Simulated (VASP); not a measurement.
# ZrB2 (P6/mmm) in VASP: notebook, part 2 of 2

VASP 6.6.1.

## 3. Relaxation of shape and atoms at fixed volume, r2SCAN+rVV10

File POSCAR:

```
ZrB2
1.0
    3.1632195451      0.0000000000      0.0000000000
   -1.5816097725      2.7394284838      0.0000000000
    0.0000000000      0.0000000000      3.5239748476
Zr B
1 2
Direct
    0.0000000000      0.0000000000      0.0000000000
    0.3333333333      0.6666666667      0.5000000000
    0.6666666667      0.3333333333      0.5000000000
```

File INCAR.step1:

```
  ALGO = Normal
  EDIFF = 1E-4
  ENCUT = 600
  GGA = PE
  ISMEAR = 0
  LASPH = T
  LCHARG = F
  LREAL = F
  LWAVE = T
  NELM = 80
  PREC = Accurate
  SIGMA = 0.05
```

File INCAR.step2:

```
  ALGO = Normal
  BPARAM = 11.95
  CPARAM = 0.0093
  EDIFF = 1E-6
  EDIFFG = -0.02
  ENCUT = 600
  IBRION = 2
  ISIF = 4
  ISMEAR = 0
  ISTART = 1
  IVDW_NL = 2
  LASPH = T
  LCHARG = F
  LMIXTAU = T
  LREAL = F
  LUSE_VDW = T
  LWAVE = F
  METAGGA = R2SCAN
  NELM = 80
  NSW = 60
  PREC = Accurate
  SIGMA = 0.05
```

File KPOINTS:

```
k-points
0
Gamma
  8 8 8
```

Potentials or basis: VASP PAW PBE potentials, release 64 (Zr_sv, B).

On the command line:

```console
$ cat potpaw_PBE.64/Zr_sv/POTCAR potpaw_PBE.64/B/POTCAR > POTCAR
$ cp INCAR.step1 INCAR
$ mpirun -np 1 vasp_std > vasp.out
$ cp INCAR.step2 INCAR
$ mpirun -np 1 vasp_std > vasp.out
```

OUTCAR:

```text
BPARAM = 11.95
   EDIFF = 1E-6
   EDIFFG = -0.02
   ENCUT = 600
   IBRION = 2
   ISIF = 4
   ISMEAR = 0
   ISTART = 1
   IVDW_NL = 2
   LASPH = T
   LREAL = F
   METAGGA = R2SCAN
   NELM = 80
   NSW = 60
   PREC = Accurate

 ion  position               nearest neighbor table
   1  0.000  0.000  0.000-   2 2.54   3 2.54   2 2.54   3 2.54   2 2.54   2 2.54   3 2.54   3 2.54
                             3 2.54   3 2.54   2 2.54   2 2.54
   2  0.333  0.667  0.500-   3 1.83   3 1.83   3 1.83   1 2.54   1 2.54   1 2.54   1 2.54   1 2.54
                             1 2.54
   3  0.667  0.333  0.500-   2 1.83   2 1.83   2 1.83   1 2.54   1 2.54   1 2.54   1 2.54   1 2.54
                             1 2.54

  LATTYP: Found a hexagonal cell.
 ALAT       =     3.1632195451
 C/A-ratio  =     1.1140468745

  Lattice vectors:

 A1 = (   3.1632195451,   0.0000000000,   0.0000000000)
 A2 = (  -1.5816097725,   2.7394284838,   0.0000000000)
 A3 = (   0.0000000000,   0.0000000000,   3.5239748476)

Analysis of symmetry for initial positions (statically):
=====================================================================
[... 242 lines left out ...]
      9       8.0859      2.00000
     10      14.3671      0.00000
     11      14.3671      0.00000
     12      15.1747      0.00000
     13      15.1747      0.00000
[... 354 lines left out ...]
  band No.  band energies     occupation
      1     -39.5202      2.00000
      2     -17.3976      2.00000
      3     -17.1511      2.00000
      4     -16.7272      2.00000
      5      -0.1859      2.00000
      6       3.1013      2.00000
      7       6.7108      2.00000
      8       7.0575      2.00000
      9       8.0697      2.00000
     10      12.4655      0.00000
     11      14.3244      0.00000
     12      16.0531      0.00000
     13      16.1570      0.00000

 [... further k-points ...]

------------------------ aborting loop because EDIFF is reached ----------------------------------------

  FORCE on cell =-STRESS in cart. coord.  units (eV):
  Direction    XX          YY          ZZ          XY          YZ          ZX
  --------------------------------------------------------------------------------------
  -------------------------------------------------------------------------------------
  Total        0.3448649      0.3448649      0.3285964      0.0000000      0.0000000      0.0000000
  in kB       18.0941191     18.0941191     17.2405579      0.0000000      0.0000000      0.0000000
  external PRESSURE =      17.8095987 kB  Pullay stress =       0.0000000 kB

 VOLUME and BASIS-vectors are now :
 -----------------------------------------------------------------------------
  energy-cutoff  :      600.00
  volume of cell :       30.54
      direct lattice vectors                 reciprocal lattice vectors
     3.160159220  0.000000000 -0.000000000     0.316439752  0.182696576 -0.000000000
    -1.580079610  2.736778165 -0.000000000    -0.000000000  0.365393152  0.000000000
     0.000000000 -0.000000000  3.530803447     0.000000000  0.000000000  0.283221656

 POSITION                                       TOTAL-FORCE (eV/Angst)
 -----------------------------------------------------------------------------------
      0.00000     -0.00000      0.00000        -0.000000     -0.000000      0.000000
     -0.00000      1.82452      1.76540         0.000000     -0.000000      0.000000
      1.58008      0.91226      1.76540        -0.000000      0.000000     -0.000000
 -----------------------------------------------------------------------------------
    total drift:                               -0.000000      0.000000      0.000000

  FREE ENERGIE OF THE ION-ELECTRON SYSTEM (eV)
  ---------------------------------------------------
  free  energy   TOTEN  =       -40.4345654505 eV

  energy  without entropy=      -40.4339143555  energy(sigma->0) =      -40.43423990

 reached required accuracy - stopping structural energy minimisation
```

Wall time 2.7 min (1 thread of Oxide Virtual Turin-like, shared host); peak memory 0.24 GiB.

What came out:

- Free energy: -40.4346 eV
- Energy gained by relaxing: 0.1 meV/atom
- Ionic steps: 2
- Pressure after relaxing: 1.8 GPa
- Band gap on the k mesh: zero (bands 9 and 10 overlap by 0.67 eV)

Step by step:
```tsv
step	energy change (eV)	largest force (eV/Å)	pressure (GPa)	volume (Å³)
1	0.0000	0.0000	1.74	30.54
2	-0.0002	0.0000	1.78	30.54
```

Final structure:
```
CELL_PARAMETERS angstrom
3.16016 0.00000 0.00000
-1.58008 2.73678 0.00000
0.00000 0.00000 3.53080
ATOMIC_POSITIONS crystal
Zr 0.00000 0.00000 0.00000
B 0.33333 0.66667 0.50000
B 0.66667 0.33333 0.50000
```

Levels at points of the mesh, in eV from the Fermi level:
| k point | band 6 | band 7 | band 8 | band 9 | band 10 | band 11 | band 12 | band 13 |
| --- | --- | --- | --- | --- | --- | --- | --- | --- |
| (0.00, 0.00, 0.00) | -2.75 | -2.75 | -2.67 | -2.59 | 3.69 | 3.69 | 4.50 | 4.50 |
| (0.50, 0.00, 0.00) | -9.20 | -4.15 | -3.27 | -2.78 | 2.33 | 2.51 | 5.26 | 5.34 |
| (0.00, 0.00, 0.50) | -7.41 | -1.01 | -1.01 | 0.42 | 0.42 | 0.90 | 0.90 | 2.00 |
| (0.50, 0.00, 0.50) | -7.54 | -4.88 | -4.38 | -2.22 | 4.03 | 4.28 | 5.64 | 6.59 |

Caveat: the PAW data sets were made with another functional, which shifts forces and pressure a little.

## 4. Relaxation of shape and atoms at fixed volume, r2SCAN+rVV10 (10.24 Å³/atom)

This run uses another cell than the first one, of 10.24 Å³/atom.

File POSCAR:

```
ZrB2
1.0
    3.1658761409      0.0000000000      0.0000000000
   -1.5829380704      2.7417291633      0.0000000000
    0.0000000000      0.0000000000      3.5396375450
Zr B
1 2
Direct
    0.0000000000      0.0000000000      0.0000000000
    0.3333333333      0.6666666667      0.5000000000
    0.6666666667      0.3333333333      0.5000000000
```

File INCAR.step1:

```
  PREC = Accurate
  ENCUT = 600
  ISMEAR = 0
  SIGMA = 0.05
  LREAL = False
  LASPH = True
  NELM = 60
  GGA = PE
  ALGO = Normal
  EDIFF = 1E-4
  LWAVE = True
  LCHARG = False
```

File INCAR.step2:

```
  PREC = Accurate
  ENCUT = 600
  EDIFF = 1E-6
  ISMEAR = 0
  SIGMA = 0.05
  LREAL = False
  LASPH = True
  NELM = 60
  ALGO = Normal
  ISIF = 4
  LWAVE = False
  LCHARG = False
  METAGGA = R2SCAN
  LMIXTAU = True
  LUSE_VDW = True
  IVDW_NL = 2
  BPARAM = 11.95
  CPARAM = 0.0093
  IBRION = 2
  NSW = 60
  EDIFFG = -0.01
  ISTART = 1
```

File KPOINTS:

```
regular mesh
0
Gamma
  8 8 8
```

On the command line:

```console
$ cat potpaw_PBE.64/Zr_sv/POTCAR potpaw_PBE.64/B/POTCAR > POTCAR
$ cp INCAR.step1 INCAR
$ mpirun -np 1 vasp_std > vasp.out
$ cp INCAR.step2 INCAR
$ mpirun -np 1 vasp_std > vasp.out
```

Run time: 75 s. Hardware: 1 thread of Oxide Virtual Turin-like, shared host; peak memory 0.24 GiB.

It converged, with:

```yaml
Free_energy: -40.4358 eV
Pressure_after_relaxing: 0.3 GPa
Band_gap_on_the_k_mesh: zero (bands 9 and 10 overlap by 0.67 eV)
```

Stress tensor (GPa, compression positive):
```
0.33 0.00 0.00
0.00 0.33 0.00
0.00 0.00 0.13
```

Final structure:
```
Zr B
1.0
     3.16588    0.00000    0.00000
    -1.58294    2.74173    0.00000
     0.00000    0.00000    3.53964
Zr B
1 2
Direct
  0.00000 0.00000 0.00000
  0.33333 0.66667 0.50000
  0.66667 0.33333 0.50000
```

Levels at points of the mesh, in eV from the Fermi level:
| k point | band 6 | band 7 | band 8 | band 9 | band 10 | band 11 | band 12 | band 13 |
| --- | --- | --- | --- | --- | --- | --- | --- | --- |
| (0.00, 0.00, 0.00) | -2.73 | -2.73 | -2.66 | -2.60 | 3.66 | 3.66 | 4.46 | 4.46 |
| (0.50, 0.00, 0.00) | -9.20 | -4.13 | -3.26 | -2.76 | 2.31 | 2.49 | 5.23 | 5.30 |
| (0.00, 0.00, 0.50) | -7.40 | -1.01 | -1.01 | 0.42 | 0.42 | 0.90 | 0.90 | 1.98 |
| (0.50, 0.00, 0.50) | -7.53 | -4.85 | -4.36 | -2.23 | 3.98 | 4.25 | 5.60 | 6.52 |

Caveat: the PAW data sets were made with another functional, which shifts forces and pressure a little.

## 5. Relaxation of shape and atoms at fixed volume, r2SCAN (10.28 Å³/atom)

This run uses another cell than the first one, of 10.28 Å³/atom.

File POSCAR:

```
ZrB2
1.0
    3.1692125996      0.0000000000      0.0000000000
   -1.5846062998      2.7446186212      0.0000000000
    0.0000000000      0.0000000000      3.5462164586
Zr B
1 2
Direct
    0.0000000000      0.0000000000      0.0000000000
    0.3333333333      0.6666666667      0.5000000000
    0.6666666667      0.3333333333      0.5000000000
```

File INCAR.step1:

```
SYSTEM = ZrB2
  PREC = Accurate
  ENCUT = 600
  ISMEAR = 0
  SIGMA = 0.05
  LREAL = .FALSE.
  LASPH = .TRUE.
  NELM = 100
  GGA = PE
  ALGO = Normal
  EDIFF = 1E-4
  LWAVE = .TRUE.
  LCHARG = .FALSE.
```

File INCAR.step2:

```
SYSTEM = ZrB2
  PREC = Accurate
  ENCUT = 600
  EDIFF = 1E-7
  ISMEAR = 0
  SIGMA = 0.05
  LREAL = .FALSE.
  LASPH = .TRUE.
  NELM = 100
  ALGO = Normal
  ISIF = 4
  LWAVE = .FALSE.
  LCHARG = .FALSE.
  METAGGA = R2SCAN
  LMIXTAU = .TRUE.
  IBRION = 2
  NSW = 60
  EDIFFG = -0.01
  ISTART = 1
```

File KPOINTS:

```
Automatic mesh
0
G
  8 8 8
  0 0 0
```

On the command line:

```console
$ cat potpaw_PBE.64/Zr_sv/POTCAR potpaw_PBE.64/B/POTCAR > POTCAR
$ cp INCAR.step1 INCAR
$ mpirun -np 1 vasp_std > vasp.out
$ cp INCAR.step2 INCAR
$ mpirun -np 1 vasp_std > vasp.out
```

Run time: 80 s. Hardware: 1 thread of Oxide Virtual Turin-like, shared host; peak memory 0.14 GiB.

Results (log left out):

- Free energy: -40.6342 eV
- Pressure after relaxing: 0.1 GPa
- Band gap on the k mesh: zero (bands 9 and 10 overlap by 0.68 eV)

Stress tensor (GPa, compression positive):
```
0.14 0.00 0.00
0.00 0.14 0.00
0.00 0.00 0.00
```

Final structure:
```
Zr B
1.0
     3.16921    0.00000    0.00000
    -1.58461    2.74462    0.00000
     0.00000    0.00000    3.54622
Zr B
1 2
Direct
  0.00000 0.00000 0.00000
  0.33333 0.66667 0.50000
  0.66667 0.33333 0.50000
```

Levels at points of the mesh, in eV from the Fermi level:
```tsv
k point	band 5	band 6	band 7	band 8	band 9	band 10	band 11	band 12	band 13
(0.00, 0.00, 0.00)	-13.60	-2.72	-2.72	-2.64	-2.61	3.64	3.64	4.42	4.42
(0.50, 0.00, 0.00)	-9.51	-9.20	-4.12	-3.26	-2.74	2.30	2.47	5.19	5.26
(0.00, 0.00, 0.50)	-11.55	-7.38	-1.01	-1.01	0.43	0.43	0.89	0.89	1.95
(0.50, 0.00, 0.50)	-10.62	-7.53	-4.84	-4.34	-2.24	3.95	4.24	5.56	6.46
```

Caveat: the PAW data sets were made with another functional, which shifts forces and pressure a little.

## 6. Summary

```csv
level,cell,gap on the mesh (eV),pressure (GPa),relaxed volume (Å³/atom)
r2SCAN,"relaxed from a = 3.163, b = 3.163, c = 3.524 Å, angles 90.0, 90.0, 120.0°, 3 atoms",none,2.6,-
r2SCAN+rVV10,"relaxed from a = 3.163, b = 3.163, c = 3.524 Å, angles 90.0, 90.0, 120.0°, 3 atoms",none,1.8,-
r2SCAN+rVV10,"relaxed from a = 3.166, b = 3.166, c = 3.540 Å, angles 90.0, 90.0, 120.0°, 3 atoms",none,0.3,10.24
r2SCAN,"relaxed from a = 3.169, b = 3.169, c = 3.546 Å, angles 90.0, 90.0, 120.0°, 3 atoms",none,0.1,10.28
```

Alike in all rows: task relaxation of shape and atoms at fixed volume; potentials or basis VASP PAW PBE potentials, release 64 (Zr_sv, B); no spin polarisation; k mesh 8 × 8 × 8; cutoff (eV) 600; smearing gaussian 0.05 eV.

Caveats: the PAW data sets were made with another functional, which shifts forces and pressure a little.

Absolute energies hang on the potentials; compare differences alone.
